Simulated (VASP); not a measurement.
# Ti9Si in VASP: notebook, part 2 of 2

VASP 6.6.1. The steps go on from the part before.

## (3) Single point, PBE+D3(BJ)

The input, INCAR:

```
ALGO = Normal
DIPOL = 0.5 0.5 0.318
EDIFF = 1E-6
ENCUT = 520
GGA = PE
IDIPOL = 3
ISIF = 2
ISMEAR = 0
IVDW = 12
LASPH = True
LCHARG = False
LDIPOL = True
LREAL = False
LWAVE = False
NBANDS = 67
NELM = 60
PREC = Accurate
SIGMA = 0.1
```

The input, KPOINTS:

```
k-points
0
Gamma
  7 6 1
```

The input, POSCAR:

```
Ti9Si
1.0
    4.4945043382      0.0000000000      0.0000000000
   -2.2472521691      4.7862921018      0.0000000000
    0.0000000000      0.0000000000     22.4132660637
Ti Si
9 1
Direct
    0.5255594000      0.0511188000      0.1784657349
    0.8306712800      0.6613425600      0.1953093904
    0.1357831600      0.2715663200      0.2121530459
    0.3562306800      0.7124613600      0.2795276677
    0.6645445056      0.3290253357      0.2959575213
    0.9709277949      0.9415834331      0.3131009545
    0.1918593660      0.3842771862      0.3807438705
    0.5022405383      0.0046866772      0.3942145273
    0.8055868414      0.6113259178      0.4155247181
    1.3055868414      0.6113259178      0.5136808723
```

Potentials or basis: VASP PAW PBE potentials, release 64 (Ti_sv, Si).

Run with:

```
> cat potpaw_PBE.64/Ti_sv/POTCAR potpaw_PBE.64/Si/POTCAR > POTCAR
> mpirun -np 1 vasp_std > vasp.out
```

OUTCAR:

```text
EDIFF = 1E-6
   ENCUT = 520
   GGA = PE
   ISIF = 2
   ISMEAR = 0
   IVDW = 12
   LASPH = True
   LREAL = False
   NELM = 60
   PREC = Accurate
 IVDW          = 12

 ion  position               nearest neighbor table
   1  0.526  0.051  0.178-   3 2.59   3 2.59   4 2.79
   2  0.831  0.661  0.195-   5 2.76
   3  0.136  0.272  0.212-   4 2.59   1 2.59   1 2.59   6 2.76
   4  0.356  0.712  0.280-   3 2.59   6 2.61   6 2.61   7 2.76   1 2.79
   5  0.665  0.329  0.296-   8 2.69   2 2.76
   6  0.971  0.942  0.313-   7 2.61   4 2.61   4 2.61   3 2.76   9 2.79   8 2.91   8 2.91
   7  0.192  0.384  0.381-   6 2.61   9 2.61   9 2.62   4 2.76   8 2.90   8 2.91
   8  0.502  0.005  0.394-   5 2.69   7 2.90   6 2.91   7 2.91   6 2.91
   9  0.806  0.611  0.416-   7 2.61   7 2.62   6 2.79
  10  0.306  0.611  0.514-

  LATTYP: Found a base centered orthorhombic cell.
 ALAT       =     4.4945043382
 B/A-ratio  =     2.1298420211
 C/A-ratio  =     4.9868159817

  Lattice vectors:

 A1 = (   2.2472521691,  -4.7862921018,   0.0000000000)
 A2 = (   2.2472521691,   4.7862921018,   0.0000000000)
 A3 = (   0.0000000000,   0.0000000000,  22.4132660637)

Analysis of symmetry for initial positions (statically):
=====================================================================
 Subroutine PRICEL returns:
 Original cell was already a primitive cell.

 Routine SETGRP: Setting up the symmetry group for a
 base centered orthorhombic supercell.

 Subroutine GETGRP returns: Found  1 space group operations
 (whereof  1 operations were pure point group operations)
 out of a pool of  8 trial point group operations.

The static configuration has the point symmetry C_1 .

Analysis of symmetry for dynamics (positions and initial velocities):
=====================================================================
 Subroutine PRICEL returns:
 Original cell was already a primitive cell.

 Routine SETGRP: Setting up the symmetry group for a
 base centered orthorhombic supercell.

 Subroutine GETGRP returns: Found  1 space group operations
 (whereof  1 operations were pure point group operations)
 out of a pool of  8 trial point group operations.

The dynamic configuration has the point symmetry C_1 .

 Subroutine INISYM returns: Found  1 space group operations
 (whereof  1 operations are pure point group operations),
 and found     1 'primitive' translations

----------------------------------------------------------------------------------------

                                     Primitive cell

  volume of cell :     482.1544

  direct lattice vectors                    reciprocal lattice vectors
     4.494504338  0.000000000  0.000000000     0.222493945  0.104464999  0.000000000
    -2.247252169  4.786292102  0.000000000     0.000000000  0.208929998  0.000000000
     0.000000000  0.000000000 22.413266064     0.000000000  0.000000000  0.044616434

  length of vectors
     4.494504338  5.287601951 22.413266064     0.245797664  0.208929998  0.044616434

  position of ions in fractional coordinates (direct lattice)
[... 98 lines left out ...]
   total plane-waves  NPLWV = 241920
   dimension x,y,z NGX =    36 NGY =   40 NGZ =  168
   dimension x,y,z NGXF=    72 NGYF=   80 NGZF=  336
   ions per type =               9   1
   NGX,Y,Z   is equivalent  to a cutoff of  13.32, 12.58, 12.46 a.u.
   NGXF,Y,Z  is equivalent  to a cutoff of  26.63, 25.15, 24.92 a.u.
 SYSTEM =  unknown system
   PREC   = accura    normal or accurate (medium, high low for compatibility)
   ISTART =      0    job   : 0-new  1-cont  2-samecut
   ICHARG =      2    charge: 1-file 2-atom 10-const
   ISPIN  =      1    spin polarized calculation?
   LNONCOLLINEAR =      F non collinear calculations
   LSORBIT =      F    spin-orbit coupling
   LASPH  =      T    aspherical Exc in radial PAW
   ENCUT  =  520.0 eV  38.22 Ry    6.18 a.u.   8.36  9.83 41.67*2*pi/ulx,y,z
   NELM   =     60;   NELMIN=  2; NELMDL= -5     # of ELM steps
   EDIFF  = 0.1E-05   stopping-criterion for ELM
   LREAL  =      F    real-space projection
   EDIFFG = 0.1E-04   stopping-criterion for IOM
   NSW    =      0    number of steps for IOM
   IBRION =     -1    ionic relax: 0-MD 1-quasi-New 2-CG
   NFREE  =      0    steps in history (QN), initial steepest desc. (CG)
   ISIF   =      2    stress and relaxation
   ISYM   =      2    0-nonsym 1-usesym 2-fastsym
   POTIM  = 0.5000    time-step for ionic-motion
   TEBEG  =    0.0;   TEEND  =   0.0 temperature during run
   PSTRESS=    0.0 pullay stress
   NELECT =     112.0000    total number of electrons
   NUPDOWN=      -1.0000    fix difference up-down
   EMIN   =  10.00;   EMAX   =-10.00  energy-range for DOS
   EFERMI =   0.00;   METHOD = LEGACY
   ISMEAR =     0;   SIGMA  =   0.10  broadening in eV -4-tet -1-fermi 0-gaus
   EFERMI_NEDOS =   21; number of points for ismear=-14 and -15
   IALGO  =     38    algorithm
   IMIX   =      4    mixing-type and parameters
     AMIX     =   0.40;   BMIX     =  1.00
     AMIX_MAG =   1.60;   BMIX_MAG =  1.00
  volume/ion in A,a.u.               =      48.22       325.37
  Fermi-wavevector in a.u.,A,eV,Ry     =   1.006357  1.901739 13.779363  1.012755
  Thomas-Fermi vector in A             =   2.139094
   LORBIT       =      0    0 simple, 1 ext, 2 COOP (PROOUT), +10 PAW based schemes
   GGA     = PE    functional components
   LHFCALC =     F    Hartree Fock is set to
   AEXX    =    0.0000 exact exchange contribution
   IVDW    =    12    specifies the selected vdW correction
   LEPSILON=     F    determine dielectric tensor
   LRPA    =     F    only Hartree local field effects (RPA)
 non-spin polarized calculation
 Gauss-broadening in eV      SIGMA  =   0.10
  energy-cutoff  :      520.00
  volume of cell :      482.15
 maximum number of plane-waves:     13031
 NGX is ok and might be reduce to    36

 dipolmoment           0.000000      0.000000     -0.016637 electrons x Angstroem

 number of electron     112.0000010 magnetization

 dipolmoment           0.000000      0.000000      0.091769 electrons x Angstroem

 Free energy of the ion-electron system (eV)
  ---------------------------------------------------
  ext. energy  EPLUGINS =         0.00000000
  ---------------------------------------------------
  free energy    TOTEN  =       -69.56613656 eV

  energy without entropy =      -69.48462951  energy(sigma->0) =      -69.52538304

 E-fermi :   0.1919     XC(G=0):  -5.1093

 val. band max:        0.1751331319   @ k =   0.0000   0.0000   0.0000
 cond. band min:       0.1930656467   @ k =   0.0000   0.5000   0.0000
 fundamental gap:      0.0179325148
 Fermi energy:         0.1918721113

 k-point     1 :       0.0000    0.0000    0.0000
  band No.  band energies     occupation
      1     -56.6965      2.00000
      2     -56.6870      2.00000
      3     -56.6291      2.00000
      4     -56.5881      2.00000
      5     -56.4465      2.00000
      6     -56.3644      2.00000
[... 1529 lines left out ...]
     66       1.1320      0.00000
     67       1.3134      0.00000

------------------------ aborting loop because EDIFF is reached ----------------------------------------

 vacuum level on the upper side and lower side of the slab       (xc-potential included)         0.183        -0.562

 Edisp (eV)   -4.21742

 E8    (eV) :    -2.0628

  FORCE on cell =-STRESS in cart. coord.  units (eV):
  Direction    XX          YY          ZZ          XY          YZ          ZX
  --------------------------------------------------------------------------------------
  -------------------------------------------------------------------------------------
  Total      -7.72271    -6.14191    -6.44697     0.00371     0.06746    -0.00012
  in kB     -25.66220   -20.40929   -21.42298     0.01234     0.22418    -0.00040
  external pressure =      -22.50 kB  Pullay stress =        0.00 kB

 VOLUME and BASIS-vectors are now :
 -----------------------------------------------------------------------------
  energy-cutoff  :      520.00
  volume of cell :      482.15
      direct lattice vectors                 reciprocal lattice vectors
     4.494504338  0.000000000  0.000000000     0.222493945  0.104464999  0.000000000
    -2.247252169  4.786292102  0.000000000     0.000000000  0.208929998  0.000000000
     0.000000000  0.000000000 22.413266064     0.000000000  0.000000000  0.044616434

 POSITION                                       TOTAL-FORCE (eV/Angst)
 -----------------------------------------------------------------------------------
      2.24725      0.24467      4.00000        -0.003282     -0.056715     -0.062925
      2.24725      3.16538      4.37752        -0.001134     -0.237332      0.369497
      0.00000      1.29980      4.75504         0.005063      0.090161     -0.109801
      0.00000      3.41005      6.26513         0.001672      0.156088     -0.116417
      2.24740      1.57481      6.63337        -0.004727     -0.006600     -0.190004
      2.24786      4.50669      7.01761         0.001213     -0.157992     -0.013257
     -0.00125      1.83926      8.53371         0.002655      0.152009      0.646048
      2.24679      0.02243      8.83564         0.001049      0.046505      0.843031
      2.24691      2.92598      9.31327        -0.000496      0.358707      1.069939
     -0.00034      2.92598     11.51327        -0.002013     -0.344831     -2.436110
 -----------------------------------------------------------------------------------
    total drift:                                0.001372      0.000050     -0.000068

  FREE ENERGIE OF THE ION-ELECTRON SYSTEM (eV)
  ---------------------------------------------------
  free  energy   TOTEN  =       -73.7835544899 eV

  energy  without entropy=      -73.7020474436  energy(sigma->0) =      -73.74280097

 vacuum level on the upper side and lower side of the slab         4.852         4.092
```

Wall time 23 min (1 thread of Intel Xeon 6975P-C (Granite Rapids), shared host); peak memory 0.82 GiB.

Results:

```
Free energy                : -73.7836 eV
Largest force              : 2.460 eV/Å
Band gap on the k mesh     : zero (bands 56 and 57 overlap by 0.16 eV)
Dispersion energy per atom : -0.422 eV
```

Forces in eV/Å, atoms in the order of the input:
```
Ti  -0.003 -0.057 -0.063
Ti  -0.001 -0.237  0.369
Ti   0.005  0.090 -0.110
Ti   0.002  0.156 -0.116
Ti  -0.005 -0.007 -0.190
Ti   0.001 -0.158 -0.013
Ti   0.003  0.152  0.646
Ti   0.001  0.047  0.843
Ti   0.000  0.359  1.070
Si  -0.002 -0.345 -2.436
```

Levels at points of the mesh, in eV from the Fermi level:
```csv
k point,band 53,band 54,band 55,band 56,band 57,band 58,band 59,band 60
"(0.00, 0.00, 0.00)",-0.15,-0.07,-0.02,0.10,0.22,0.24,0.36,0.41
"(0.00, 0.50, 0.00)",-0.70,-0.42,-0.23,-0.13,0.00,0.46,0.51,0.64
```

The gap in the log of VASP goes by the Fermi energy; the results here count the filled bands.